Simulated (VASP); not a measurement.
The system is BN.

```
B N
1.0
     0.00000    1.74583    1.74583
     1.74583    0.00000    1.74583
     1.74583    1.74583    0.00000
B N
1 1
Direct
  0.00000 0.00000 0.00000
  0.50000 0.50000 0.50000
```

Base run:

```yaml
Program: VASP 6.6.1
Functional: PBE
Potentials_or_basis: VASP PAW PBE potentials, release 64 (B, N)
Cutoff: 600 eV
k_mesh: 12 × 12 × 12
Occupations: gaussian, width 0.01 eV
Spin: no spin polarisation
```

Its results: band gap on the k mesh 1.20 eV, indirect (least direct gap 5.85 eV); pressure 3.6 GPa.

Problem. After a change of settings the same cell gave: band gap on the k mesh 1.34 eV, indirect (least direct gap 5.85 eV); pressure 3.6 GPa. Which change was it?
A. k mesh from 12 × 12 × 12 to 10 × 10 × 10
B. functional from PBE to r2SCAN; cutoff from 600 eV to 660 eV; k mesh from 12 × 12 × 12 to 4 × 4 × 4
C. functional from PBE to PBEsol; k mesh from 12 × 12 × 12 to 6 × 6 × 6
D. functional from PBE to r2SCAN; cutoff from 600 eV to 660 eV; k mesh from 12 × 12 × 12 to 6 × 6 × 6

Solution. A.

Wall time of the runs with 2 atoms in the input: PBEsol single point, 2.1 s; PBE single point (3 runs), 2.6 to 5 s each; r2SCAN single point (2 runs), 7.1 to 9 s each. They ran on one MPI rank of Intel Xeon 6975P-C (Granite Rapids). Each time covers all that its run computed. The hosts were shared, so the times are rough.
